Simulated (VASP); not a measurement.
# PtSe2 in VASP: further runs, part 3 of 3

VASP 6.6.1.

### 4 Single point, PBE+D3(BJ)

This run uses another cell than the first one.

Contents of INCAR:

```
PREC = Accurate
ENCUT = 400
EDIFF = 1E-6
ISMEAR = 0
SIGMA = 0.02
LREAL = F
LASPH = T
NELM = 120
ALGO = Normal
ISIF = 2
LWAVE = F
LCHARG = F
LDIPOL = T
IDIPOL = 3
DIPOL = 0.5 0.5 0.500
GGA = PE
IVDW = 12
NBANDS = 18
GGA_COMPAT = F
NELMDL = -8
```

Contents of KPOINTS:

```
regular mesh
0
Gamma
  9 9 1
```

Contents of POSCAR:

```
PtSe2
1.0
    3.8300000000      0.0000000000      0.0000000000
   -1.9150000000      3.3168772965      0.0000000000
    0.0000000000      0.0000000000     32.0000000000
Pt Se
1 2
Direct
    0.0000000000      0.0000000000      0.5000000000
    0.3333333333      0.6666666667      0.5396093750
    0.6666666667      0.3333333333      0.4603906250
```

Potentials or basis: VASP PAW PBE potentials, release 64 (Pt, Se).

Launch:

```console
cat potpaw_PBE.64/Pt/POTCAR potpaw_PBE.64/Se/POTCAR > POTCAR
mpirun -np 1 vasp_std > vasp.out
```

OUTCAR:

```text
PREC = Accurate
   ENCUT = 400
   EDIFF = 1E-6
   ISMEAR = 0
   LREAL = F
   LASPH = T
   NELM = 120
   ISIF = 2
   GGA = PE
   IVDW = 12
   NELMDL = -8
 IVDW          = 12

 ion  position               nearest neighbor table
   1  0.000  0.000  0.500-   2 2.55   3 2.55   3 2.55   2 2.55   3 2.55   2 2.55
   2  0.333  0.667  0.540-   1 2.55   1 2.55   1 2.55
   3  0.667  0.333  0.460-   1 2.55   1 2.55   1 2.55

  LATTYP: Found a hexagonal cell.
 ALAT       =     3.8300000000
 C/A-ratio  =     8.3550913838

  Lattice vectors:

 A1 = (   3.8300000000,   0.0000000000,   0.0000000000)
 A2 = (  -1.9150000000,   3.3168772965,   0.0000000000)
 A3 = (   0.0000000000,   0.0000000000,  32.0000000000)

Analysis of symmetry for initial positions (statically):
=====================================================================
 Subroutine PRICEL returns:
 Original cell was already a primitive cell.

 Routine SETGRP: Setting up the symmetry group for a
 hexagonal supercell.

 Subroutine GETGRP returns: Found 12 space group operations
 (whereof 12 operations were pure point group operations)
 out of a pool of 24 trial point group operations.

The static configuration has the point symmetry D_3d.

Analysis of symmetry for dynamics (positions and initial velocities):
=====================================================================
 Subroutine PRICEL returns:
 Original cell was already a primitive cell.

 Routine SETGRP: Setting up the symmetry group for a
 hexagonal supercell.

 Subroutine GETGRP returns: Found 12 space group operations
 (whereof 12 operations were pure point group operations)
 out of a pool of 24 trial point group operations.

The dynamic configuration has the point symmetry D_3d.

 Subroutine INISYM returns: Found 12 space group operations
 (whereof 12 operations are pure point group operations),
 and found     1 'primitive' translations

----------------------------------------------------------------------------------------

                                     Primitive cell

  volume of cell :     406.5165

  direct lattice vectors                    reciprocal lattice vectors
     3.830000000  0.000000000  0.000000000     0.261096606  0.150744196  0.000000000
    -1.915000000  3.316877296  0.000000000     0.000000000  0.301488391  0.000000000
     0.000000000  0.000000000 32.000000000     0.000000000  0.000000000  0.031250000

  length of vectors
     3.830000000  3.830000000 32.000000000     0.301488391  0.301488391  0.031250000

  position of ions in fractional coordinates (direct lattice)
     0.000000000  0.000000000  0.500000000
     0.333333333  0.666666667  0.539609375
     0.666666667  0.333333333  0.460390625

  ion indices of the primitive-cell ions
   primitive index   ion index
                 1           1
                 2           2
                 3           3

----------------------------------------------------------------------------------------

 KPOINTS: regular mesh

Automatic generation of k-mesh.
 Grid dimensions read from file:
[... 26 lines left out ...]
  0.444444  0.000000  0.000000      6.000000
  0.111111  0.111111  0.000000      6.000000
  0.222222  0.111111  0.000000     12.000000
  0.333333  0.111111  0.000000     12.000000
  0.444444  0.111111  0.000000      6.000000
  0.222222  0.222222  0.000000      6.000000
  0.333333  0.222222  0.000000     12.000000
  0.333333  0.333333  0.000000      2.000000
   k-points           NKPTS =     12   k-points in BZ     NKDIM =     12   number of bands    NBANDS=     18
   number of dos      NEDOS =    301   number of ions     NIONS =      3
   total plane-waves  NPLWV = 164640
   dimension x,y,z NGX =    28 NGY =   28 NGZ =  210
   dimension x,y,z NGXF=    56 NGYF=   56 NGZF=  420
   ions per type =               1   2
   NGX,Y,Z   is equivalent  to a cutoff of  12.15, 12.15, 10.91 a.u.
   NGXF,Y,Z  is equivalent  to a cutoff of  24.31, 24.31, 21.82 a.u.
 SYSTEM =  unknown system
   PREC   = accura    normal or accurate (medium, high low for compatibility)
   ISTART =      0    job   : 0-new  1-cont  2-samecut
   ICHARG =      2    charge: 1-file 2-atom 10-const
   ISPIN  =      1    spin polarized calculation?
   LNONCOLLINEAR =      F non collinear calculations
   LSORBIT =      F    spin-orbit coupling
   LASPH  =      T    aspherical Exc in radial PAW
   ENCUT  =  400.0 eV  29.40 Ry    5.42 a.u.   6.25  6.25 52.18*2*pi/ulx,y,z
   NELM   =    120;   NELMIN=  2; NELMDL= -8     # of ELM steps
   EDIFF  = 0.1E-05   stopping-criterion for ELM
   LREAL  =      F    real-space projection
   EDIFFG = 0.1E-04   stopping-criterion for IOM
   NSW    =      0    number of steps for IOM
   IBRION =     -1    ionic relax: 0-MD 1-quasi-New 2-CG
   NFREE  =      0    steps in history (QN), initial steepest desc. (CG)
   ISIF   =      2    stress and relaxation
   ISYM   =      2    0-nonsym 1-usesym 2-fastsym
   POTIM  = 0.5000    time-step for ionic-motion
   TEBEG  =    0.0;   TEEND  =   0.0 temperature during run
   PSTRESS=    0.0 pullay stress
   NELECT =      22.0000    total number of electrons
   NUPDOWN=      -1.0000    fix difference up-down
   EMIN   =  10.00;   EMAX   =-10.00  energy-range for DOS
   EFERMI =   0.00;   METHOD = LEGACY
   ISMEAR =     0;   SIGMA  =   0.02  broadening in eV -4-tet -1-fermi 0-gaus
   EFERMI_NEDOS =   21; number of points for ismear=-14 and -15
   IALGO  =     38    algorithm
   IMIX   =      4    mixing-type and parameters
     AMIX     =   0.40;   BMIX     =  1.00
     AMIX_MAG =   1.60;   BMIX_MAG =  1.00
  volume/ion in A,a.u.               =     135.51       914.44
  Fermi-wavevector in a.u.,A,eV,Ry     =   0.619236  1.170187  5.217201  0.383453
  Thomas-Fermi vector in A             =   1.677962
   LORBIT       =      0    0 simple, 1 ext, 2 COOP (PROOUT), +10 PAW based schemes
   GGA     = PE    functional components
   LHFCALC =     F    Hartree Fock is set to
   AEXX    =    0.0000 exact exchange contribution
   IVDW    =    12    specifies the selected vdW correction
   LEPSILON=     F    determine dielectric tensor
   LRPA    =     F    only Hartree local field effects (RPA)
 non-spin polarized calculation
 Gauss-broadening in eV      SIGMA  =   0.02
  energy-cutoff  :      400.00
  volume of cell :      406.52
 maximum number of plane-waves:      7401
 NGX is ok and might be reduce to    28
   NGX = 13   NGY = 13   NGZ =105

 number of electron      22.0000001 magnetization

 dipolmoment           0.000000      0.000000     -0.000000 electrons x Angstroem

 Free energy of the ion-electron system (eV)
  ---------------------------------------------------
  ext. energy  EPLUGINS =         0.00000000
  ---------------------------------------------------
  free energy    TOTEN  =       -14.26311965 eV

  energy without entropy =      -14.26311965  energy(sigma->0) =      -14.26311965

 E-fermi :  -3.9499     XC(G=0):  -2.0606

 val. band max:       -4.0687586679   @ k =   0.1111   0.1111   0.0000
 cond. band min:      -2.7866259959   @ k =   0.2222   0.0000   0.0000
 fundamental gap:      1.2821326720
 Fermi energy:        -3.9499136769

 k-point     1 :       0.0000    0.0000    0.0000
  band No.  band energies     occupation
      1     -17.8866      2.00000
      2     -16.0789      2.00000
      3      -9.0772      2.00000
      4      -9.0772      2.00000
      5      -8.8164      2.00000
      6      -6.7879      2.00000
[... 229 lines left out ...]
      5      -8.7071      2.00000
      6      -7.3645      2.00000
[... 10 lines left out ...]
     17       4.5044      0.00000
     18       4.5701      0.00000

------------------------ aborting loop because EDIFF is reached ----------------------------------------

 vacuum level on the upper side and lower side of the slab       (xc-potential included)        -0.130        -0.130

 Edisp (eV)   -0.84449

 E8    (eV) :    -0.3883

  FORCE on cell =-STRESS in cart. coord.  units (eV):
  Direction    XX          YY          ZZ          XY          YZ          ZX
  --------------------------------------------------------------------------------------
  -------------------------------------------------------------------------------------
  Total      -2.49823    -2.49823    -0.30519     0.00000     0.00000     0.00000
  in kB      -9.84613    -9.84613    -1.20282     0.00000     0.00000     0.00000
  external pressure =       -6.97 kB  Pullay stress =        0.00 kB

 VOLUME and BASIS-vectors are now :
 -----------------------------------------------------------------------------
  energy-cutoff  :      400.00
  volume of cell :      406.52
      direct lattice vectors                 reciprocal lattice vectors
     3.830000000  0.000000000  0.000000000     0.261096606  0.150744196  0.000000000
    -1.915000000  3.316877296  0.000000000     0.000000000  0.301488391  0.000000000
     0.000000000  0.000000000 32.000000000     0.000000000  0.000000000  0.031250000

 POSITION                                       TOTAL-FORCE (eV/Angst)
 -----------------------------------------------------------------------------------
      0.00000      0.00000     16.00000         0.000000      0.000000      0.000000
     -0.00000      2.21125     17.26750        -0.000000     -0.000000     -0.109626
      1.91500      1.10563     14.73250         0.000000      0.000000      0.109626
 -----------------------------------------------------------------------------------
    total drift:                               -0.000000      0.000000      0.000000

  FREE ENERGIE OF THE ION-ELECTRON SYSTEM (eV)
  ---------------------------------------------------
  free  energy   TOTEN  =       -15.1076108250 eV

  energy  without entropy=      -15.1076108250  energy(sigma->0) =      -15.10761082

 vacuum level on the upper side and lower side of the slab         1.581         1.581
```

stdout:

```text
POSCAR found type information on POSCAR PtSe
 POSCAR found :  2 types and       3 ions
 scaLAPACK will be used
 LDA part: xc-table for (Slater+PW92), standard interpolation
 POSCAR, INCAR and KPOINTS ok, starting setup
 FFT: planning ... GRIDC
 FFT: planning ... GRID_SOFT
 FFT: planning ... GRID
 WAVECAR not read
 entering main loop
```

Wall time 1.8 min (1 thread of Intel Xeon 8481C, shared host); peak memory 0.43 GiB.

What came out:

```
Free energy                : -15.1076 eV
Largest force              : 0.110 eV/Å
Band gap on the k mesh     : 1.28 eV (least direct gap 1.29 eV)
Dispersion energy per atom : -0.281 eV
```

Forces on the atoms (eV/Å):
```
Pt   0.000  0.000  0.000
Se   0.000  0.000 -0.110
Se   0.000  0.000  0.110
```

Caveat: spin-orbit coupling is left out, which moves the levels of the heavy elements.

### 5 Single point, PBE+D3(BJ)

This run uses another cell than the first one.

Contents of INCAR:

```
SYSTEM = PtSe2
PREC     = Accurate       ! precision mode
ENCUT    = 400            ! plane-wave cutoff, eV
EDIFF    = 1E-6           ! SCF threshold, eV
ISMEAR   = 0              ! smearing method
SIGMA    = 0.02           ! smearing width, eV
LREAL    = .FALSE.        ! projectors in reciprocal space
LASPH    = .TRUE.         ! aspherical terms in the spheres
NELM     = 120            ! most SCF steps
ALGO     = Normal         ! electronic algorithm
ISIF     = 2              ! what is computed and relaxed
LWAVE    = .FALSE.        ! write WAVECAR
LCHARG   = .FALSE.        ! write CHGCAR
LDIPOL   = .TRUE.       
IDIPOL   = 3            
DIPOL    = 0.5 0.5 0.500
GGA      = PE             ! functional
IVDW     = 12             ! dispersion correction
NBANDS   = 18             ! bands
GGA_COMPAT= .FALSE.      
NELMDL   = -8
```

Contents of KPOINTS:

```
regular mesh
0
G
  9 9 1
  0 0 0
```

Contents of POSCAR:

```
PtSe2
1.0
    3.7680000000      0.0000000000      0.0000000000
   -1.8840000000      3.2631837215      0.0000000000
    0.0000000000      0.0000000000     32.0000000000
Pt Se
1 2
Direct
    0.0000000000      0.0000000000      0.5000000000
    0.3333333333      0.6666666667      0.5423125000
    0.6666666667      0.3333333333      0.4576875000
```

Launch:

```console
cat potpaw_PBE.64/Pt/POTCAR potpaw_PBE.64/Se/POTCAR > POTCAR
mpirun -np 1 vasp_std > vasp.out
```

Run time: 89 s. Hardware: 1 thread of Intel Xeon 8481C, shared host; peak memory 0.43 GiB.

Results (log left out):

| Quantity | Value |
| --- | --- |
| Free energy | -15.1203 eV |
| Largest force | 0.678 eV/Å |
| Band gap on the k mesh | 1.28 eV (least direct gap 1.49 eV) |
| Dispersion energy per atom | -0.287 eV |

Forces on the atoms (eV/Å):
```
Pt   0.000  0.000  0.000
Se   0.000  0.000 -0.678
Se   0.000  0.000  0.678
```

Levels at points of the mesh, in eV from the valence-band top:
| k point | band 9 | band 10 | band 11 | band 12 | band 13 | band 14 |
| --- | --- | --- | --- | --- | --- | --- |
| (0.00, 0.00, 0.00) | -0.61 | 0.00 | 0.00 | 2.74 | 2.74 | 4.37 |

Caveat: spin-orbit coupling is left out, which moves the levels of the heavy elements.

### 6 Single point, PBE+D3(BJ)

This run uses another cell than the first one.

Contents of INCAR:

```
SYSTEM = PtSe2
ALGO     = Normal         ! electronic algorithm
DIPOL    = 0.5 0.5 0.500
EDIFF    = 1E-6           ! SCF threshold, eV
ENCUT    = 400            ! plane-wave cutoff, eV
GGA      = PE             ! functional
GGA_COMPAT= .False.      
IDIPOL   = 3            
ISIF     = 2              ! what is computed and relaxed
ISMEAR   = 0              ! smearing method
IVDW     = 12             ! dispersion correction
LASPH    = .True.         ! aspherical terms in the spheres
LCHARG   = .True.         ! write CHGCAR
LDIPOL   = .True.       
LELF     = .True.         ! ELF
LREAL    = .False.        ! projectors in reciprocal space
LVACPOTAV= .True.       
LVHAR    = .True.       
LWAVE    = .False.        ! write WAVECAR
NBANDS   = 18             ! bands
NELM     = 120            ! most SCF steps
NELMDL   = -8           
PREC     = Accurate       ! precision mode
SIGMA    = 0.02           ! smearing width, eV
```

Contents of KPOINTS:

```
k-points
0
Gamma
  9 9 1
  0 0 0
```

Contents of POSCAR:

```
PtSe2
1.0
    3.5210000000      0.0000000000      0.0000000000
   -1.7605000000      3.0492754467      0.0000000000
    0.0000000000      0.0000000000     32.0000000000
Pt Se
1 2
Direct
    0.0000000000      0.0000000000      0.5000000000
    0.3333333333      0.6666666667      0.5396093750
    0.6666666667      0.3333333333      0.4603906250
```

Potentials or basis: VASP PAW PBE potentials, release 64 (Pt, Se).

Launch:

```console
cat potpaw_PBE.64/Pt/POTCAR potpaw_PBE.64/Se/POTCAR > POTCAR
mpirun -np 1 vasp_std > vasp.out
```

It took 66 s on 1 thread of Intel Xeon 8481C, shared host; peak memory 0.35 GiB.

It converged, with:

```
Free energy                : -14.5995 eV
Largest force              : 2.536 eV/Å
Band gap on the k mesh     : 1.50 eV (least direct gap 1.77 eV)
Dispersion energy per atom : -0.335 eV
```

Forces in eV/Å, atoms in the order of the input:
```
Pt   0.000  0.000  0.000
Se   0.000  0.000  2.536
Se   0.000  0.000 -2.536
```

Levels at points of the mesh, in eV from the valence-band top:
```
           k point  band 7  band 8  band 9  band 10  band 11  band 12  band 13  band 14  band 15  band 16
(0.00, 0.00, 0.00)   -3.69   -1.50   -1.02     0.00     0.00     3.56     3.56     4.63     4.85     5.45
```

Caveat: spin-orbit coupling is left out, which moves the levels of the heavy elements.

### 7 The runs side by side

| cell | gap on the mesh (eV) | largest force (eV/Å) |
| --- | --- | --- |
| a = 3.644, b = 3.644, c = 32.000 Å, angles 90.0, 90.0, 120.0°, 3 atoms, atomic positions A | 1.13 | 0.58 |
| a = 3.768, b = 3.768, c = 32.000 Å, angles 90.0, 90.0, 120.0°, 3 atoms, atomic positions B | 1.38 | 0.27 |
| a = 3.830, b = 3.830, c = 32.000 Å, angles 90.0, 90.0, 120.0°, 3 atoms, atomic positions B | 1.28 | 0.11 |
| a = 3.768, b = 3.768, c = 32.000 Å, angles 90.0, 90.0, 120.0°, 3 atoms, atomic positions C | 1.28 | 0.68 |
| a = 3.521, b = 3.521, c = 32.000 Å, angles 90.0, 90.0, 120.0°, 3 atoms, atomic positions B | 1.50 | 2.54 |

Alike in all rows: task single point; level PBE+D3(BJ); potentials or basis VASP PAW PBE potentials, release 64 (Pt, Se); no spin polarisation; k mesh 9 × 9 × 1; cutoff (eV) 400; smearing gaussian 0.02 eV.

Caveats: spin-orbit coupling is left out, which moves the levels of the heavy elements.

Absolute energies hang on the potentials; compare differences alone.
